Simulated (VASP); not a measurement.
Wanted: the native input for a VASP 6.6.1 run.

```yaml
Task: single point
Functional: PBE
Potentials_or_basis: VASP PAW PBE potentials, release 64 (Mo_sv, Te)
Cutoff: 520 eV
k_mesh: 4 × 4 × 6
Occupations: fermi-dirac, width 0.001 eV
Spin: no spin polarisation
Dipole_correction: no
Further_INCAR_settings: ALGO = Normal; EDIFF = 1e-06; NBANDS = 35
```

The structure of Te2Mo lies in POSCAR:

```
Te2Mo
1.0
    6.6419834218      0.0000000000      0.0000000000
    0.0000000000      6.6419834218      0.0000000000
    0.0000000000      0.0000000000      3.6274815994
Mo Te
2 4
Direct
    0.0000000000      0.0000000000      0.0000000000
    0.5000000000      0.5000000000      0.5000000000
    0.2863161999      0.2863161999      0.0000000000
    0.2136838001      0.7863161999      0.5000000000
    0.7863161999      0.2136838001      0.5000000000
    0.7136838001      0.7136838001      0.0000000000
```

The input as run:

INCAR

```
  PREC = Accurate
  ENCUT = 520
  EDIFF = 1E-6
  ISMEAR = -1
  SIGMA = 0.001
  LREAL = False
  LASPH = True
  NELM = 100
  ALGO = Normal
  ISIF = 2
  LWAVE = False
  LCHARG = True
  GGA = PE
  LELF = True
  LVHAR = True
  NBANDS = 35
```

KPOINTS

```
Automatic mesh
0
Gamma
  4 4 6
```

Potentials or basis: VASP PAW PBE potentials, release 64 (Mo_sv, Te).

Run with:

```bash
$ cat potpaw_PBE.64/Mo_sv/POTCAR potpaw_PBE.64/Te/POTCAR > POTCAR
$ mpirun -np 1 vasp_std > vasp.out
```

Results of the run:

The pressure is 0.7 GPa, the largest force is 0.012 eV/Å and the band gap on the k mesh is zero (bands 26 and 27 overlap by 0.67 eV).

Caveat: the structure was generated, so it needn't be the stable form of Te2Mo; spin-orbit coupling is left out, which moves the levels of the heavy elements.

It took 2.1 min on 1 thread of AMD EPYC 9755 128-Core Processor (shared host), peak memory 0.27 GiB.
